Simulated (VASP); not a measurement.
Write the native input for VASP 6.6.1 that does the following.

| Property | Result |
| --- | --- |
| Task | single point |
| Functional | PBE |
| Potentials or basis | VASP PAW PBE potentials, release 64 (Mg, Se) |
| Cutoff | 600 eV |
| k mesh | 8 × 8 × 8 |
| Occupations | fermi-dirac, width 0.1 eV |
| Spin | no spin polarisation |
| Dipole correction | no |
| Further INCAR settings | ALGO = Normal; EDIFF = 1e-06; NBANDS = 11 |

The structure of MgSe lies in POSCAR:

```
MgSe
1.0
    0.0000000000      2.7543624608      2.7543624608
    2.7543624608      0.0000000000      2.7543624608
    2.7543624608      2.7543624608      0.0000000000
Mg Se
1 1
Direct
    0.0000000000      0.0000000000      0.0000000000
    0.5000000000      0.5000000000      0.5000000000
```

These files were run (other wordings do the same):

INCAR

```
SYSTEM = MgSe
ALGO = Normal ; EDIFF = 1E-6
ENCUT = 600 ; GGA = PE
GGA_COMPAT = .FALSE. ; ISIF = 2
ISMEAR = -1 ; LASPH = .TRUE.
LCHARG = .FALSE. ; LREAL = .FALSE.
LWAVE = .FALSE. ; NBANDS = 11
NELM = 120 ; PREC = Accurate
SIGMA = 0.1
```

KPOINTS

```
k-points
0
G
  8 8 8
  0 0 0
```

Potentials or basis: VASP PAW PBE potentials, release 64 (Mg, Se).

Command:

```sh
$ cat potpaw_PBE.64/Mg/POTCAR potpaw_PBE.64/Se/POTCAR > POTCAR
$ mpirun -np 1 vasp_std > vasp.out
```

Results of the run:

| Property | Result |
| --- | --- |
| Pressure | -0.1 GPa |
| Band gap on the k mesh | 1.75 eV (least direct gap 2.39 eV) |

Wall time 12 s on 1 thread of AMD EPYC 7R13 Processor (Zen 3), on a shared host, peak memory 0.15 GiB.
